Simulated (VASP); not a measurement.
# Sn (Pm-3m) in VASP: single point with LDA

Aim: the single point of Sn with LDA.

Program: VASP 6.6.1. These are calculated values, not measurements. Logs are shortened: lines on timing, memory, paths and dates and some standing lists are left out, and cuts for length are marked.

### Step 1. The cell of the first run

It takes space group Pm-3m (No. 221, cubic). Conventional cell: a = 6.015 Å, b = 6.015 Å, c = 6.015 Å, α = 90.00°, β = 90.00°, γ = 90.00°.

This isn't the form of Sn at room conditions, which is tetragonal (white tin).

### Step 2. Single point, LDA

INCAR

```
PREC     = Accurate       # precision mode
ENCUT    = 500            # plane-wave cutoff, eV
EDIFF    = 1E-6           # SCF threshold, eV
ISMEAR   = -1             # smearing method
SIGMA    = 0.1            # smearing width, eV
LREAL    = False          # projectors in reciprocal space
LASPH    = True           # aspherical terms in the spheres
NELM     = 120            # most SCF steps
ALGO     = Normal         # electronic algorithm
ISIF     = 2              # what is computed and relaxed
LWAVE    = False          # write WAVECAR
LCHARG   = False          # write CHGCAR
NBANDS   = 13             # bands
GGA_COMPAT= False
```

KPOINTS

```
regular mesh
0
Gamma
  4 4 4
```

POSCAR

```
Sn
1.0
    6.0151880000      0.0000000000      0.0000000000
    0.0000000000      6.0151880000      0.0000000000
    0.0000000000      0.0000000000      6.0151880000
Sn
1
Direct
    0.0000000000      0.0000000000      0.0000000000
```

Potentials or basis: VASP PAW LDA potentials, release 64 (Sn_d).

Launch:

```bash
$ cat potpaw_LDA.64/Sn_d/POTCAR > POTCAR
$ mpirun -np 1 vasp_std > vasp.out
```

OUTCAR:

```text
PREC = Accurate
   ENCUT = 500
   EDIFF = 1E-6
   ISMEAR = -1
   LREAL = False
   LASPH = True
   NELM = 120
   ISIF = 2

 ion  position               nearest neighbor table
   1  0.000  0.000  0.000-

  LATTYP: Found a simple cubic cell.
 ALAT       =     6.0151880000

  Lattice vectors:

 A1 = (   6.0151880000,   0.0000000000,   0.0000000000)
 A2 = (   0.0000000000,   6.0151880000,   0.0000000000)
 A3 = (   0.0000000000,   0.0000000000,   6.0151880000)

Analysis of symmetry for initial positions (statically):
=====================================================================
 Subroutine PRICEL returns:
 Original cell was already a primitive cell.

 Routine SETGRP: Setting up the symmetry group for a
 simple cubic supercell.

 Subroutine GETGRP returns: Found 48 space group operations
 (whereof 48 operations were pure point group operations)
 out of a pool of 48 trial point group operations.

The static configuration has the point symmetry O_h .

Analysis of symmetry for dynamics (positions and initial velocities):
=====================================================================
 Subroutine PRICEL returns:
 Original cell was already a primitive cell.

 Routine SETGRP: Setting up the symmetry group for a
 simple cubic supercell.

 Subroutine GETGRP returns: Found 48 space group operations
 (whereof 48 operations were pure point group operations)
 out of a pool of 48 trial point group operations.

The dynamic configuration has the point symmetry O_h .

 Subroutine INISYM returns: Found 48 space group operations
 (whereof 48 operations are pure point group operations),
 and found     1 'primitive' translations

----------------------------------------------------------------------------------------

                                     Primitive cell

  volume of cell :     217.6445

  direct lattice vectors                    reciprocal lattice vectors
     6.015188000  0.000000000  0.000000000     0.166245843  0.000000000  0.000000000
     0.000000000  6.015188000  0.000000000     0.000000000  0.166245843  0.000000000
     0.000000000  0.000000000  6.015188000     0.000000000  0.000000000  0.166245843

  length of vectors
     6.015188000  6.015188000  6.015188000     0.166245843  0.166245843  0.166245843

  position of ions in fractional coordinates (direct lattice)
     0.000000000  0.000000000  0.000000000

  ion indices of the primitive-cell ions
   primitive index   ion index
                 1           1

----------------------------------------------------------------------------------------

 KPOINTS: regular mesh

Automatic generation of k-mesh.
 Grid dimensions read from file:
 generate k-points for:    4    4    4

 Generating k-lattice:

  Cartesian coordinates                     Fractional coordinates (reciprocal lattice)
     0.041561461  0.000000000  0.000000000     0.250000000  0.000000000  0.000000000
     0.000000000  0.041561461  0.000000000     0.000000000  0.250000000  0.000000000
     0.000000000  0.000000000  0.041561461     0.000000000  0.000000000  0.250000000

  Length of vectors
     0.041561461  0.041561461  0.041561461

  Shift w.r.t. Gamma in fractional coordinates (k-lattice)
     0.000000000  0.000000000  0.000000000

 Subroutine IBZKPT returns following result:
 ===========================================

 Found     10 irreducible k-points:

 Following reciprocal coordinates:
            Coordinates               Weight
  0.000000  0.000000  0.000000      1.000000
  0.250000  0.000000  0.000000      6.000000
  0.500000  0.000000  0.000000      3.000000
  0.250000  0.250000  0.000000     12.000000
  0.500000  0.250000  0.000000     12.000000
  0.500000  0.500000  0.000000      3.000000
  0.250000  0.250000  0.250000      8.000000
  0.500000  0.250000  0.250000     12.000000
  0.500000  0.500000  0.250000      6.000000
  0.500000  0.500000  0.500000      1.000000
   k-points           NKPTS =     10   k-points in BZ     NKDIM =     10   number of bands    NBANDS=     13
   number of dos      NEDOS =    301   number of ions     NIONS =      1
   total plane-waves  NPLWV = 110592
   dimension x,y,z NGX =    48 NGY =   48 NGZ =   48
   dimension x,y,z NGXF=    96 NGYF=   96 NGZF=   96
   ions per type =               1
   NGX,Y,Z   is equivalent  to a cutoff of  13.27, 13.27, 13.27 a.u.
   NGXF,Y,Z  is equivalent  to a cutoff of  26.53, 26.53, 26.53 a.u.
 SYSTEM =  unknown system
   PREC   = accura    normal or accurate (medium, high low for compatibility)
   ISTART =      0    job   : 0-new  1-cont  2-samecut
   ICHARG =      2    charge: 1-file 2-atom 10-const
   ISPIN  =      1    spin polarized calculation?
   LNONCOLLINEAR =      F non collinear calculations
   LSORBIT =      F    spin-orbit coupling
   LASPH  =      T    aspherical Exc in radial PAW
   ENCUT  =  500.0 eV  36.75 Ry    6.06 a.u.  10.97 10.97 10.97*2*pi/ulx,y,z
   NELM   =    120;   NELMIN=  2; NELMDL= -5     # of ELM steps
   EDIFF  = 0.1E-05   stopping-criterion for ELM
   LREAL  =      F    real-space projection
   EDIFFG = 0.1E-04   stopping-criterion for IOM
   NSW    =      0    number of steps for IOM
   IBRION =     -1    ionic relax: 0-MD 1-quasi-New 2-CG
   NFREE  =      0    steps in history (QN), initial steepest desc. (CG)
   ISIF   =      2    stress and relaxation
   ISYM   =      2    0-nonsym 1-usesym 2-fastsym
   POTIM  = 0.5000    time-step for ionic-motion
   TEBEG  =    0.0;   TEEND  =   0.0 temperature during run
   PSTRESS=    0.0 pullay stress
   NELECT =      14.0000    total number of electrons
   NUPDOWN=      -1.0000    fix difference up-down
   EMIN   =  10.00;   EMAX   =-10.00  energy-range for DOS
   EFERMI =   0.00;   METHOD = LEGACY
   ISMEAR =    -1;   SIGMA  =   0.10  broadening in eV -4-tet -1-fermi 0-gaus
   EFERMI_NEDOS =   21; number of points for ismear=-14 and -15
   IALGO  =     38    algorithm
   IMIX   =      4    mixing-type and parameters
     AMIX     =   0.40;   BMIX     =  1.00
     AMIX_MAG =   1.60;   BMIX_MAG =  1.00
  volume/ion in A,a.u.               =     217.64      1468.74
  Fermi-wavevector in a.u.,A,eV,Ry     =   0.655946  1.239559  5.854119  0.430266
  Thomas-Fermi vector in A             =   1.726983
   LORBIT       =      0    0 simple, 1 ext, 2 COOP (PROOUT), +10 PAW based schemes
   GGA     = CA    functional components
   LHFCALC =     F    Hartree Fock is set to
   AEXX    =    0.0000 exact exchange contribution
   IVDW    =     0    specifies the selected vdW correction
   LEPSILON=     F    determine dielectric tensor
   LRPA    =     F    only Hartree local field effects (RPA)
 non-spin polarized calculation
  energy-cutoff  :      500.00
  volume of cell :      217.64
 maximum number of plane-waves:      5552
 NGX is ok and might be reduce to    48

 number of electron      14.0000005 magnetization

 Free energy of the ion-electron system (eV)
  ---------------------------------------------------
  ext. energy  EPLUGINS =         0.00000000
  ---------------------------------------------------
  free energy    TOTEN  =        -0.62001281 eV

  energy without entropy =       -0.36520011  energy(sigma->0) =       -0.49260646

 E-fermi :  -2.5295     XC(G=0):  -3.6343

 val. band max:       -2.5602734050   @ k =   0.5000   0.5000   0.5000
 cond. band min:      -2.5168326334   @ k =   0.2500   0.0000   0.0000
 fundamental gap:      0.0434407715
 Fermi energy:        -2.5295037918

 k-point     1 :       0.0000    0.0000    0.0000
  band No.  band energies     occupation
      1     -24.6128      2.00000
      2     -24.6128      2.00000
      3     -24.6128      2.00000
      4     -24.6123      2.00000
      5     -24.6123      2.00000
      6      -9.4049      2.00000
      7      -2.1810      0.05946
      8      -2.1810      0.05946
      9      -2.1810      0.05946
     10       0.0509      0.00000
     11       2.2063      0.00000
     12       2.2063      0.00000
     13       4.6936      0.00000

 k-point     2 :       0.2500    0.0000    0.0000
  band No.  band energies     occupation
      1     -24.6128      2.00000
      2     -24.6128      2.00000
      3     -24.6128      2.00000
      4     -24.6123      2.00000
      5     -24.6123      2.00000
      6      -9.3903      2.00000
      7      -2.5168      0.93673
      8      -2.1508      0.04430
      9      -2.1508      0.04430
     10       0.5063      0.00000
     11       2.3829      0.00000
     12       2.3871      0.00000
     13       3.8932      0.00000

 k-point     3 :       0.5000    0.0000    0.0000
  band No.  band energies     occupation
      1     -24.6128      2.00000
      2     -24.6128      2.00000
      3     -24.6128      2.00000
      4     -24.6123      2.00000
      5     -24.6123      2.00000
      6      -9.3754      2.00000
      7      -2.7761      1.84339
      8      -2.1195      0.03262
      9      -2.1195      0.03262
     10       1.0681      0.00000
     11       1.9312      0.00000
     12       2.6382      0.00000
     13       3.4697      0.00000
[... 81 lines left out ...]
 k-point     9 :       0.5000    0.5000    0.2500
  band No.  band energies     occupation
      1     -24.6128      2.00000
      2     -24.6128      2.00000
      3     -24.6128      2.00000
      4     -24.6123      2.00000
      5     -24.6122      2.00000
      6      -9.3339      2.00000
      7      -2.6110      1.38648
      8      -2.6110      1.38648
      9      -2.3348      0.24971
     10       1.4641      0.00000
     11       2.2846      0.00000
     12       2.2846      0.00000
     13       3.0622      0.00000

 k-point    10 :       0.5000    0.5000    0.5000
  band No.  band energies     occupation
      1     -24.6128      2.00000
      2     -24.6128      2.00000
      3     -24.6128      2.00000
      4     -24.6122      2.00000
      5     -24.6122      2.00000
      6      -9.3204      2.00000
      7      -2.5603      1.15265
      8      -2.5603      1.15265
      9      -2.5603      1.15265
     10       1.8478      0.00000
     11       1.8478      0.00000
     12       1.8478      0.00000
     13       2.8932      0.00000

------------------------ aborting loop because EDIFF is reached ----------------------------------------

  FORCE on cell =-STRESS in cart. coord.  units (eV):
  Direction    XX          YY          ZZ          XY          YZ          ZX
  --------------------------------------------------------------------------------------
  -------------------------------------------------------------------------------------
  Total       -0.7086961     -0.7086961     -0.7086961      0.0000000      0.0000000      0.0000000
  in kB       -5.2170261     -5.2170261     -5.2170261      0.0000000      0.0000000      0.0000000
  external PRESSURE =      -5.2170261 kB  Pullay stress =       0.0000000 kB

 VOLUME and BASIS-vectors are now :
 -----------------------------------------------------------------------------
  energy-cutoff  :      500.00
  volume of cell :      217.64
      direct lattice vectors                 reciprocal lattice vectors
     6.015188000  0.000000000  0.000000000     0.166245843  0.000000000  0.000000000
     0.000000000  6.015188000  0.000000000     0.000000000  0.166245843  0.000000000
     0.000000000  0.000000000  6.015188000     0.000000000  0.000000000  0.166245843

 POSITION                                       TOTAL-FORCE (eV/Angst)
 -----------------------------------------------------------------------------------
      0.00000      0.00000      0.00000         0.000000      0.000000      0.000000
 -----------------------------------------------------------------------------------
    total drift:                                0.000000      0.000000     -0.000000

  FREE ENERGIE OF THE ION-ELECTRON SYSTEM (eV)
  ---------------------------------------------------
  free  energy   TOTEN  =        -0.6200128111 eV

  energy  without entropy=       -0.3652001112  energy(sigma->0) =       -0.49260646
```

Run time: 16 s. Hardware: 1 thread of Intel Xeon 8481C, shared host; peak memory 0.24 GiB.

What came out:

```yaml
Free_energy: -0.6200 eV
Pressure: -0.5 GPa
Band_gap_on_the_k_mesh: zero (bands 7 and 8 overlap by 0.48 eV)
```

Caveat: the nearest neighbours stand farther apart than a usual bond; spin-orbit coupling is left out, which moves the levels of the heavy elements.

The gap in the log of VASP goes by the Fermi energy; the results here count the filled bands.